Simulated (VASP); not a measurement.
# Re (P6_3/mmc) in VASP: single point with PBE

Aim: the single point of Re with PBE.

All numbers are computed with VASP 6.6.1; they aren't measurements. Logs are shortened: lines on timing, memory, paths and dates and some standing lists are left out, and cuts for length are marked.

### Step 1. The cell of the first run

Symmetry: P6_3/mmc, No. 194, hexagonal system. The conventional cell has a = 2.775 Å, b = 2.775 Å, c = 4.484 Å, α = 90.00°, β = 90.00°, γ = 120.00°. Re (site symmetry -6m2) has 12 Re at 2.76 to 2.78 Å within 3.6 Å.

### Step 2. Single point, PBE

Contents of INCAR:

```
ALGO = Normal
EDIFF = 1E-6
ENCUT = 600
GGA = PE
GGA_COMPAT = False
ISIF = 2
ISMEAR = -1
LASPH = True
LCHARG = False
LREAL = False
LWAVE = False
NBANDS = 14
NELM = 120
PREC = Accurate
SIGMA = 0.05
```

Contents of KPOINTS:

```
k-points
0
Gamma
  14 14 8
```

Contents of POSCAR:

```
Re
1.0
    1.3875501538     -2.4033073645      0.0000000000
    1.3875501538      2.4033073645      0.0000000000
    0.0000000000      0.0000000000      4.4837033156
Re
2
Direct
    0.6666666670      0.3333333330      0.2500000000
    0.3333333330      0.6666666670      0.7500000000
```

Potentials or basis: VASP PAW PBE potentials, release 64 (Re).

Launch:

```
cat potpaw_PBE.64/Re/POTCAR > POTCAR
mpirun -np 1 vasp_std > vasp.out
```

OUTCAR:

```text
EDIFF = 1E-6
   ENCUT = 600
   GGA = PE
   ISIF = 2
   ISMEAR = -1
   LASPH = True
   LREAL = False
   NELM = 120
   PREC = Accurate

 ion  position               nearest neighbor table
   1  0.667  0.333  0.250-   2 2.76   2 2.76   2 2.76   2 2.76   2 2.76   2 2.76
   2  0.333  0.667  0.750-   1 2.76   1 2.76   1 2.76   1 2.76   1 2.76   1 2.76

  LATTYP: Found a hexagonal cell.
 ALAT       =     2.7751003077
 C/A-ratio  =     1.6156905403

  Lattice vectors:

 A1 = (   1.3875501538,  -2.4033073645,   0.0000000000)
 A2 = (   1.3875501538,   2.4033073645,   0.0000000000)
 A3 = (   0.0000000000,   0.0000000000,   4.4837033156)

Analysis of symmetry for initial positions (statically):
=====================================================================
 Subroutine PRICEL returns:
 Original cell was already a primitive cell.

 Routine SETGRP: Setting up the symmetry group for a
 hexagonal supercell.

 Subroutine GETGRP returns: Found 24 space group operations
 (whereof 12 operations were pure point group operations)
 out of a pool of 24 trial point group operations.

The static configuration has the point symmetry D_3d.
 The point group associated with its full space group is D_6h.

Analysis of symmetry for dynamics (positions and initial velocities):
=====================================================================
 Subroutine PRICEL returns:
 Original cell was already a primitive cell.

 Routine SETGRP: Setting up the symmetry group for a
 hexagonal supercell.

 Subroutine GETGRP returns: Found 24 space group operations
 (whereof 12 operations were pure point group operations)
 out of a pool of 24 trial point group operations.

The dynamic configuration has the point symmetry D_3d.
 The point group associated with its full space group is D_6h.

 Subroutine INISYM returns: Found 24 space group operations
 (whereof 12 operations are pure point group operations),
 and found     1 'primitive' translations

----------------------------------------------------------------------------------------

                                     Primitive cell

  volume of cell :      29.9037

  direct lattice vectors                    reciprocal lattice vectors
     1.387550154 -2.403307364  0.000000000     0.360347335 -0.208046631  0.000000000
     1.387550154  2.403307364  0.000000000     0.360347335  0.208046631  0.000000000
     0.000000000  0.000000000  4.483703316     0.000000000  0.000000000  0.223029922

  length of vectors
     2.775100308  2.775100308  4.483703316     0.416093262  0.416093262  0.223029922

  position of ions in fractional coordinates (direct lattice)
     0.666666667  0.333333333  0.250000000
     0.333333333  0.666666667  0.750000000

  ion indices of the primitive-cell ions
   primitive index   ion index
                 1           1
                 2           2

----------------------------------------------------------------------------------------

 KPOINTS: k-points

Automatic generation of k-mesh.
 Grid dimensions read from file:
 generate k-points for:   14   14    8

 Generating k-lattice:

  Cartesian coordinates                     Fractional coordinates (reciprocal lattice)
     0.025739095 -0.014860474  0.000000000     0.071428571  0.000000000  0.000000000
     0.025739095  0.014860474  0.000000000     0.000000000  0.071428571  0.000000000
     0.000000000  0.000000000  0.027878740     0.000000000  0.000000000  0.125000000

  Length of vectors
     0.029720947  0.029720947  0.027878740

  Shift w.r.t. Gamma in fractional coordinates (k-lattice)
     0.000000000  0.000000000  0.000000000

 Subroutine IBZKPT returns following result:
 ===========================================

 Found    120 irreducible k-points:

 Following reciprocal coordinates:
            Coordinates               Weight
  0.000000  0.000000  0.000000      1.000000
  0.071429  0.000000  0.000000      6.000000
  0.142857  0.000000  0.000000      6.000000
  0.214286  0.000000  0.000000      6.000000
  0.285714 -0.000000  0.000000      6.000000
  0.357143  0.000000  0.000000      6.000000
[... 16 lines left out ...]
  0.285714  0.285714  0.000000      6.000000
  0.357143  0.285714  0.000000      6.000000
 [... further k-points ...]
   k-points           NKPTS =    120   k-points in BZ     NKDIM =    120   number of bands    NBANDS=     14
   number of dos      NEDOS =    301   number of ions     NIONS =      2
   total plane-waves  NPLWV =  20736
   dimension x,y,z NGX =    24 NGY =   24 NGZ =   36
   dimension x,y,z NGXF=    48 NGYF=   48 NGZF=   72
   ions per type =               2
   NGX,Y,Z   is equivalent  to a cutoff of  14.38, 14.38, 13.35 a.u.
   NGXF,Y,Z  is equivalent  to a cutoff of  28.76, 28.76, 26.70 a.u.
 SYSTEM =  unknown system
   PREC   = accura    normal or accurate (medium, high low for compatibility)
   ISTART =      0    job   : 0-new  1-cont  2-samecut
   ICHARG =      2    charge: 1-file 2-atom 10-const
   ISPIN  =      1    spin polarized calculation?
   LNONCOLLINEAR =      F non collinear calculations
   LSORBIT =      F    spin-orbit coupling
   LASPH  =      T    aspherical Exc in radial PAW
   ENCUT  =  600.0 eV  44.10 Ry    6.64 a.u.   5.54  5.54  8.96*2*pi/ulx,y,z
   NELM   =    120;   NELMIN=  2; NELMDL= -5     # of ELM steps
   EDIFF  = 0.1E-05   stopping-criterion for ELM
   LREAL  =      F    real-space projection
   EDIFFG = 0.1E-04   stopping-criterion for IOM
   NSW    =      0    number of steps for IOM
   IBRION =     -1    ionic relax: 0-MD 1-quasi-New 2-CG
   NFREE  =      0    steps in history (QN), initial steepest desc. (CG)
   ISIF   =      2    stress and relaxation
   ISYM   =      2    0-nonsym 1-usesym 2-fastsym
   POTIM  = 0.5000    time-step for ionic-motion
   TEBEG  =    0.0;   TEEND  =   0.0 temperature during run
   PSTRESS=    0.0 pullay stress
   NELECT =      14.0000    total number of electrons
   NUPDOWN=      -1.0000    fix difference up-down
   EMIN   =  10.00;   EMAX   =-10.00  energy-range for DOS
   EFERMI =   0.00;   METHOD = LEGACY
   ISMEAR =    -1;   SIGMA  =   0.05  broadening in eV -4-tet -1-fermi 0-gaus
   EFERMI_NEDOS =   21; number of points for ismear=-14 and -15
   IALGO  =     38    algorithm
   IMIX   =      4    mixing-type and parameters
     AMIX     =   0.40;   BMIX     =  1.00
     AMIX_MAG =   1.60;   BMIX_MAG =  1.00
  volume/ion in A,a.u.               =      14.95       100.90
  Fermi-wavevector in a.u.,A,eV,Ry     =   1.271186  2.402194 21.985855  1.615915
  Thomas-Fermi vector in A             =   2.404133
   LORBIT       =      0    0 simple, 1 ext, 2 COOP (PROOUT), +10 PAW based schemes
   GGA     = PE    functional components
   LHFCALC =     F    Hartree Fock is set to
   AEXX    =    0.0000 exact exchange contribution
   IVDW    =     0    specifies the selected vdW correction
   LEPSILON=     F    determine dielectric tensor
   LRPA    =     F    only Hartree local field effects (RPA)
 non-spin polarized calculation
  energy-cutoff  :      600.00
  volume of cell :       29.90
 maximum number of plane-waves:      1026
 NGX is ok and might be reduce to    24

 number of electron      14.0000000 magnetization

 Free energy of the ion-electron system (eV)
  ---------------------------------------------------
  ext. energy  EPLUGINS =         0.00000000
  ---------------------------------------------------
  free energy    TOTEN  =       -24.86305136 eV

  energy without entropy =      -24.85060545  energy(sigma->0) =      -24.85682841

 E-fermi :   7.6626     XC(G=0): -13.6426

 val. band max:        7.6608109847   @ k =   0.2857   0.2857   0.5000
 cond. band min:       7.6928498877   @ k =   0.1429   0.1429   0.0000
 fundamental gap:      0.0320389030
 Fermi energy:         7.6626430715

 k-point     1 :       0.0000    0.0000    0.0000
  band No.  band energies     occupation
      1      -2.0670      2.00000
      2       1.1817      2.00000
      3       6.1411      2.00000
      4       6.1511      2.00000
      5       6.1511      2.00000
      6       6.9644      2.00000
      7       6.9644      2.00000
      8       7.8767      0.02730
      9       7.8767      0.02730
     10       8.2676      0.00001
     11      10.9755      0.00000
     12      10.9755      0.00000
     13      17.4843      0.00000
     14      21.8183      0.00000

 k-point     2 :       0.0714    0.0000    0.0000
  band No.  band energies     occupation
      1      -1.8620      2.00000
      2       1.3742      2.00000
      3       5.6753      2.00000
      4       6.3384      2.00000
      5       6.5476      2.00000
      6       6.8241      2.00000
      7       7.1412      1.99994
      8       7.3918      1.99115
      9       7.7205      0.47829
     10       7.8906      0.02074
     11      11.0798      0.00000
     12      11.8513      0.00000
     13      17.4700      0.00000
     14      22.2695      0.00000

 k-point     3 :       0.1429    0.0000    0.0000
  band No.  band energies     occupation
      1      -1.2758      2.00000
      2       1.8872      2.00000
      3       5.1295      2.00000
      4       6.1433      2.00000
      5       6.4082      2.00000
      6       6.8894      2.00000
      7       7.0921      1.99998
      8       7.3380      1.99698
      9       7.5930      1.60235
     10       7.6587      1.03897
     11      11.3150      0.00000
     12      13.4700      0.00000
     13      17.3673      0.00000
     14      23.4058      0.00000

 k-point     4 :       0.2143    0.0000    0.0000
  band No.  band energies     occupation
      1      -0.4027      2.00000
      2       2.4470      2.00000
      3       4.7463      2.00000
      4       4.9375      2.00000
      5       6.0293      2.00000
      6       6.8766      2.00000
      7       7.2359      1.99961
      8       7.7684      0.21533
      9       7.8079      0.10384
     10       8.4749      0.00000
     11      11.5584      0.00000
     12      15.2256      0.00000
     13      17.1172      0.00000
     14      23.5397      0.00000

 k-point     5 :       0.2857   -0.0000    0.0000
  band No.  band energies     occupation
      1       0.5717      2.00000
      2       2.5479      2.00000
      3       3.9290      2.00000
      4       4.8478      2.00000
      5       5.9982      2.00000
      6       6.4421      2.00000
      7       6.8807      2.00000
      8       8.8249      0.00000
      9       8.9020      0.00000
     10       9.5090      0.00000
     11      11.7454      0.00000
[... 276 lines left out ...]
 k-point    22 :       0.3571    0.2143    0.0000
  band No.  band energies     occupation
      1       2.6412      2.00000
      2       3.0295      2.00000
      3       3.1651      2.00000
      4       4.8043      2.00000
      5       5.4444      2.00000
      6       6.0550      2.00000
      7       7.3395      1.99688
      8      10.3190      0.00000
      9      11.2860      0.00000
     10      11.3190      0.00000
     11      14.0389      0.00000
     12      14.9280      0.00000
     13      16.6967      0.00000
     14      19.6968      0.00000

 k-point    23 :       0.2857    0.2857    0.0000
  band No.  band energies     occupation
      1       2.6686      2.00000
      2       3.2763      2.00000
      3       3.7941      2.00000
      4       4.2044      2.00000
      5       5.3787      2.00000
      6       6.0117      2.00000
      7       7.3784      1.99323
      8       9.9601      0.00000
      9      11.1816      0.00000
     10      11.2711      0.00000
     11      14.0310      0.00000
     12      14.8812      0.00000
     13      16.4298      0.00000
     14      20.1580      0.00000

 k-point    24 :       0.3571    0.2857    0.0000
  band No.  band energies     occupation
      1       2.6051      2.00000
      2       3.5243      2.00000
      3       3.6754      2.00000
      4       4.4603      2.00000
      5       5.4929      2.00000
      6       5.7591      2.00000
      7       7.5948      1.59067
      8      10.4383      0.00000
      9      10.9287      0.00000
     10      11.1285      0.00000
     11      14.1953      0.00000
     12      14.2764      0.00000
     13      16.0231      0.00000
     14      21.6055      0.00000

 [... further k-points ...]

------------------------ aborting loop because EDIFF is reached ----------------------------------------

  FORCE on cell =-STRESS in cart. coord.  units (eV):
  Direction    XX          YY          ZZ          XY          YZ          ZX
  --------------------------------------------------------------------------------------
  -------------------------------------------------------------------------------------
  Total       -0.0995316     -0.0995316     -0.0214022      0.0000000     -0.0000000      0.0000000
  in kB       -5.3326943     -5.3326943     -1.1466851      0.0000000     -0.0000000      0.0000000
  external PRESSURE =      -3.9373579 kB  Pullay stress =       0.0000000 kB

 VOLUME and BASIS-vectors are now :
 -----------------------------------------------------------------------------
  energy-cutoff  :      600.00
  volume of cell :       29.90
      direct lattice vectors                 reciprocal lattice vectors
     1.387550154 -2.403307364  0.000000000     0.360347335 -0.208046631  0.000000000
     1.387550154  2.403307364  0.000000000     0.360347335  0.208046631  0.000000000
     0.000000000  0.000000000  4.483703316     0.000000000  0.000000000  0.223029922

 POSITION                                       TOTAL-FORCE (eV/Angst)
 -----------------------------------------------------------------------------------
      1.38755     -0.80110      1.12093        -0.000000     -0.000000      0.000000
      1.38755      0.80110      3.36278         0.000000      0.000000      0.000000
 -----------------------------------------------------------------------------------
    total drift:                               -0.000000      0.000000     -0.000000

  FREE ENERGIE OF THE ION-ELECTRON SYSTEM (eV)
  ---------------------------------------------------
  free  energy   TOTEN  =       -24.8630513649 eV

  energy  without entropy=      -24.8506054479  energy(sigma->0) =      -24.85682841
```

Run time: 43 s. Hardware: 1 thread of Intel Xeon 8481C, shared host; peak memory 0.2 GiB.

Results:

```yaml
Free_energy: -24.8631 eV
Pressure: -0.4 GPa
Band_gap_on_the_k_mesh: zero (bands 7 and 8 overlap by 3.19 eV)
```

Caveat: spin-orbit coupling is left out, which moves the levels of the heavy elements.

The gap in the log of VASP goes by the Fermi energy; the results here count the filled bands.